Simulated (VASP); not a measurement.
Runs of VASP 6.6.1 on AlGaN2. The structure is that of space group P4/mmm (No. 123), or close to it. The cells are those of the table. 

```tsv
level	cell	k mesh	smearing	grid for exact exchange (PRECFOCK)	screening parameter	gap on the mesh (eV)	pressure (GPa)
HSE06	a = 2.771, b = 2.771, c = 4.371 Å, 4 atoms	6 × 6 × 4	gaussian 0.01 eV	Normal	0.2079 1/Å	(a)	20.1
r2SCAN	a = 2.752, b = 2.752, c = 3.896 Å, 4 atoms	8 × 8 × 6	gaussian 0.01 eV	-	-	(c)	69.8
PBE	a = 2.771, b = 2.771, c = 4.371 Å, 4 atoms	8 × 8 × 6	fermi-dirac 0.02 eV	-	-	(b)	28.6
PBE	a = 2.752, b = 2.752, c = 3.896 Å, 4 atoms	8 × 8 × 6	fermi-dirac 0.02 eV	-	-	2.43	76.4
```

Alike in all rows: task single point; potentials or basis VASP PAW PBE potentials, release 64 (Al, N, Ga_d); no spin polarisation; cutoff (eV) 520.

Q: Fill in the values left out.

A: (a) 2.38; (b) 0.95; (c) 3.04.

Caveats: the PAW data sets were made with another functional, which shifts forces and pressure a little (some runs).

A k mesh can miss the band edges, and the runs leave out spin-orbit coupling on Ga.

Wall times with 4 atoms in the input: PBE single point (2 runs), 12 to 17 s each; r2SCAN single point, 50 s; HSE06 single point, 36 min. They ran on one MPI rank of AMD EPYC 9R45 (Zen 5). Launch command: `mpirun -np 1 vasp_std > vasp.out`. This isn't a like-for-like benchmark. The hosts were shared, so the times are rough.
